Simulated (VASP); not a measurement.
# ZnCd2S3 (P4/mmm) in VASP: further runs, part 2 of 2

VASP 6.6.1. Earlier steps stand in the parts before.

## Step 3: Relaxation of cell and atoms, PBE

This run uses another cell than the first one, of 23.58 Å³/atom.

The input, INCAR:

```
PREC = Accurate
ENCUT = 600
EDIFF = 1E-6
ISMEAR = 0
SIGMA = 0.1
LREAL = F
LASPH = T
NELM = 80
ALGO = Normal
ISIF = 3
LWAVE = F
LCHARG = F
GGA = PE
IBRION = 2
NSW = 90
EDIFFG = -0.04
```

The input, KPOINTS:

```
Automatic mesh
0
Gamma
  4 4 2
```

The input, POSCAR:

```
ZnCd2S3
1.0
    4.0957506800      0.0000000000      0.0000000000
    0.0000000000      4.0957506800      0.0000000000
    0.0000000000      0.0000000000      8.4325193300
Zn Cd S
1 2 3
Direct
    0.5000000000      0.5000000000      0.5000000000
    0.0000000000      0.5000000000      0.0000000000
    0.5000000000      0.0000000000      0.0000000000
    0.0000000000      0.5000000000      0.5000000000
    0.5000000000      0.0000000000      0.5000000000
    0.0000000000      0.0000000000      0.5000000000
```

Potentials or basis: VASP PAW PBE potentials, release 64 (Zn, Cd, S).

The run is started by

```
> cat potpaw_PBE.64/Zn/POTCAR potpaw_PBE.64/Cd/POTCAR potpaw_PBE.64/S/POTCAR > POTCAR
> mpirun -np 1 vasp_std > vasp.out
```

OUTCAR:

```text
PREC = Accurate
   ENCUT = 600
   EDIFF = 1E-6
   ISMEAR = 0
   LREAL = F
   LASPH = T
   NELM = 80
   ISIF = 3
   GGA = PE
   IBRION = 2
   NSW = 90
   EDIFFG = -0.04

 ion  position               nearest neighbor table
   1  0.500  0.500  0.500-   4 2.05   5 2.05   5 2.05   4 2.05   6 2.90   6 2.90   6 2.90   6 2.90

   2  0.000  0.500  0.000-   3 2.90   3 2.90   3 2.90   3 2.90
   3  0.500  0.000  0.000-   2 2.90   2 2.90   2 2.90   2 2.90
   4  0.000  0.500  0.500-   1 2.05   6 2.05   6 2.05   1 2.05
   5  0.500  0.000  0.500-   1 2.05   6 2.05   1 2.05   6 2.05
   6  0.000  0.000  0.500-   4 2.05   5 2.05   4 2.05   5 2.05   1 2.90   1 2.90   1 2.90   1 2.90

  LATTYP: Found a simple tetragonal cell.
 ALAT       =     4.0957506800
 C/A-ratio  =     2.0588458597

  Lattice vectors:

 A1 = (   4.0957506800,   0.0000000000,   0.0000000000)
 A2 = (   0.0000000000,   4.0957506800,   0.0000000000)
 A3 = (   0.0000000000,   0.0000000000,   8.4325193300)

Analysis of symmetry for initial positions (statically):
=====================================================================
 Subroutine PRICEL returns:
 Original cell was already a primitive cell.

 Routine SETGRP: Setting up the symmetry group for a
 simple tetragonal supercell.

 Subroutine GETGRP returns: Found 16 space group operations
 (whereof 16 operations were pure point group operations)
 out of a pool of 16 trial point group operations.

The static configuration has the point symmetry D_4h.

Analysis of symmetry for dynamics (positions and initial velocities):
=====================================================================
 Subroutine PRICEL returns:
 Original cell was already a primitive cell.

 Routine SETGRP: Setting up the symmetry group for a
 simple tetragonal supercell.

 Subroutine GETGRP returns: Found 16 space group operations
 (whereof 16 operations were pure point group operations)
 out of a pool of 16 trial point group operations.

The dynamic configuration has the point symmetry D_4h.

 Subroutine INISYM returns: Found 16 space group operations
 (whereof 16 operations are pure point group operations),
 and found     1 'primitive' translations

----------------------------------------------------------------------------------------

                                     Primitive cell

  volume of cell :     141.4570

  direct lattice vectors                    reciprocal lattice vectors
     4.095750680  0.000000000  0.000000000     0.244155487  0.000000000  0.000000000
     0.000000000  4.095750680  0.000000000     0.000000000  0.244155487  0.000000000
     0.000000000  0.000000000  8.432519330     0.000000000  0.000000000  0.118588522

  length of vectors
     4.095750680  4.095750680  8.432519330     0.244155487  0.244155487  0.118588522

  position of ions in fractional coordinates (direct lattice)
     0.500000000  0.500000000  0.500000000
     0.000000000  0.500000000  0.000000000
     0.500000000  0.000000000  0.000000000
     0.000000000  0.500000000  0.500000000
     0.500000000  0.000000000  0.500000000
     0.000000000  0.000000000  0.500000000

  ion indices of the primitive-cell ions
   primitive index   ion index
                 1           1
                 2           2
                 3           3
                 4           4
                 5           5
                 6           6

----------------------------------------------------------------------------------------

[... 24 lines left out ...]
 Following reciprocal coordinates:
            Coordinates               Weight
  0.000000  0.000000  0.000000      1.000000
  0.250000  0.000000  0.000000      4.000000
  0.500000  0.000000  0.000000      2.000000
  0.250000  0.250000  0.000000      4.000000
  0.500000  0.250000  0.000000      4.000000
  0.500000  0.500000  0.000000      1.000000
  0.000000  0.000000  0.500000      1.000000
  0.250000  0.000000  0.500000      4.000000
  0.500000  0.000000  0.500000      2.000000
  0.250000  0.250000  0.500000      4.000000
  0.500000  0.250000  0.500000      4.000000
  0.500000  0.500000  0.500000      1.000000
   k-points           NKPTS =     12   k-points in BZ     NKDIM =     12   number of bands    NBANDS=     32
   number of dos      NEDOS =    301   number of ions     NIONS =      6
   total plane-waves  NPLWV =  90720
   dimension x,y,z NGX =    36 NGY =   36 NGZ =   70
   dimension x,y,z NGXF=    72 NGYF=   72 NGZF=  140
   ions per type =               1   2   3
   NGX,Y,Z   is equivalent  to a cutoff of  14.61, 14.61, 13.80 a.u.
   NGXF,Y,Z  is equivalent  to a cutoff of  29.22, 29.22, 27.60 a.u.
 SYSTEM =  unknown system
   PREC   = accura    normal or accurate (medium, high low for compatibility)
   ISTART =      0    job   : 0-new  1-cont  2-samecut
   ICHARG =      2    charge: 1-file 2-atom 10-const
   ISPIN  =      1    spin polarized calculation?
   LNONCOLLINEAR =      F non collinear calculations
   LSORBIT =      F    spin-orbit coupling
   LASPH  =      T    aspherical Exc in radial PAW
   ENCUT  =  600.0 eV  44.10 Ry    6.64 a.u.   8.18  8.18 16.84*2*pi/ulx,y,z
   NELM   =     80;   NELMIN=  2; NELMDL= -5     # of ELM steps
   EDIFF  = 0.1E-05   stopping-criterion for ELM
   LREAL  =      F    real-space projection
   EDIFFG = -.4E-01   stopping-criterion for IOM
   NSW    =     90    number of steps for IOM
   IBRION =      2    ionic relax: 0-MD 1-quasi-New 2-CG
   NFREE  =      1    steps in history (QN), initial steepest desc. (CG)
   ISIF   =      3    stress and relaxation
   ISYM   =      2    0-nonsym 1-usesym 2-fastsym
   POTIM  = 0.5000    time-step for ionic-motion
   TEBEG  =    0.0;   TEEND  =   0.0 temperature during run
   PSTRESS=    0.0 pullay stress
   NELECT =      54.0000    total number of electrons
   NUPDOWN=      -1.0000    fix difference up-down
   EMIN   =  10.00;   EMAX   =-10.00  energy-range for DOS
   EFERMI =   0.00;   METHOD = LEGACY
   ISMEAR =     0;   SIGMA  =   0.10  broadening in eV -4-tet -1-fermi 0-gaus
   EFERMI_NEDOS =   21; number of points for ismear=-14 and -15
   IALGO  =     38    algorithm
   IMIX   =      4    mixing-type and parameters
     AMIX     =   0.40;   BMIX     =  1.00
     AMIX_MAG =   1.60;   BMIX_MAG =  1.00
  volume/ion in A,a.u.               =      23.58       159.10
  Fermi-wavevector in a.u.,A,eV,Ry     =   1.187585  2.244210 19.189081  1.410358
  Thomas-Fermi vector in A             =   2.323733
   LORBIT       =      0    0 simple, 1 ext, 2 COOP (PROOUT), +10 PAW based schemes
   GGA     = PE    functional components
   LHFCALC =     F    Hartree Fock is set to
   AEXX    =    0.0000 exact exchange contribution
   IVDW    =     0    specifies the selected vdW correction
   LEPSILON=     F    determine dielectric tensor
   LRPA    =     F    only Hartree local field effects (RPA)
 conjugate gradient relaxation of ions
 non-spin polarized calculation
 Gauss-broadening in eV      SIGMA  =   0.10
  energy-cutoff  :      600.00
  volume of cell :      141.46
 maximum number of plane-waves:      4776
 NGX is ok and might be reduce to    36

--------------------------------------- Ionic step        1  -------------------------------------------

 number of electron      53.9999966 magnetization

 Free energy of the ion-electron system (eV)
  ---------------------------------------------------
  ext. energy  EPLUGINS =         0.00000000
  ---------------------------------------------------
  free energy    TOTEN  =        -9.17396405 eV

  energy without entropy =       -9.15134725  energy(sigma->0) =       -9.16265565

------------------------ aborting loop because EDIFF is reached ----------------------------------------

  FORCE on cell =-STRESS in cart. coord.  units (eV):
  Direction    XX          YY          ZZ          XY          YZ          ZX
  --------------------------------------------------------------------------------------
  -------------------------------------------------------------------------------------
  Total       37.1364825     37.1364825     -0.9341932      0.0000000      0.0000000     -0.0000000
  in kB      420.6171518    420.6171518    -10.5809069      0.0000000      0.0000000     -0.0000000
  external PRESSURE =     276.8844656 kB  Pullay stress =       0.0000000 kB
[... 1385 lines left out ...]
     31       5.4385      0.00000
     32       7.7734      0.00000

[... ionic steps 4 to 15 ...]

--------------------------------------- Ionic step       16  -------------------------------------------

 number of electron      53.9999972 magnetization

------------------------ aborting loop because EDIFF is reached ----------------------------------------
[... 75 lines left out ...]
--------------------------------------- Ionic step       18  -------------------------------------------

 number of electron      53.9999975 magnetization

 Free energy of the ion-electron system (eV)
  ---------------------------------------------------
  ext. energy  EPLUGINS =         0.00000000
  ---------------------------------------------------
  free energy    TOTEN  =       -14.62586222 eV

  energy without entropy =      -14.61902982  energy(sigma->0) =      -14.62244602

 E-fermi :   3.5003     XC(G=0):  -9.7873

 val. band max:        3.4499562446   @ k =   0.5000   0.0000   0.5000
 cond. band min:       3.7544756248   @ k =   0.5000   0.5000   0.0000
 fundamental gap:      0.3045193803
 Fermi energy:         3.5002890922
[... 451 lines left out ...]
  FREE ENERGIE OF THE ION-ELECTRON SYSTEM (eV)
  ---------------------------------------------------
  free  energy   TOTEN  =       -14.6258622217 eV

  energy  without entropy=      -14.6190298157  energy(sigma->0) =      -14.62244602

 reached required accuracy - stopping structural energy minimisation
```

Run time: 14 min. Hardware: 1 thread of AMD EPYC 9R45 (Zen 5), shared host; peak memory 0.32 GiB.

Results:

- Free energy: -14.6259 eV
- Relaxed volume: 22.14 Å³/atom
- Relaxed cell: a = 4.904 Å, b = 4.904 Å, c = 5.525 Å, α = 90.00°, β = 90.00°, γ = 90.00°
- Space group after relaxing (to 0.1 Å): P4/mmm (No. 123)
- Pressure after relaxing: 0.0 GPa
- Band gap on the k mesh: zero (bands 27 and 28 overlap by 2.30 eV)

Stress tensor (GPa, compression positive):
```
-0.03  0.00  0.00
 0.00 -0.03  0.00
 0.00  0.00  0.19
```

Final structure:
```yaml
crystal:
  lattice:
    - [4.90387, 0.00000, 0.00000]
    - [0.00000, 4.90387, 0.00000]
    - [0.00000, 0.00000, 5.52476]
  atoms:
    - { symbol: Zn, position: [0.50000, 0.50000, 0.50000] }
    - { symbol: Cd, position: [0.00000, 0.50000, 0.00000] }
    - { symbol: Cd, position: [0.50000, 0.00000, 0.00000] }
    - { symbol: S, position: [0.00000, 0.50000, 0.50000] }
    - { symbol: S, position: [0.50000, 0.00000, 0.50000] }
    - { symbol: S, position: [0.00000, 0.00000, 0.50000] }
```

Caveat: the k points lie up to 0.57 Å⁻¹ apart in the final cell, too coarse for converged energies and pressures of a metal; a cell axis changed by over 15 % at a fixed basis, so the end point is rough.

The gap in the log of VASP goes by the Fermi energy; the results here count the filled bands.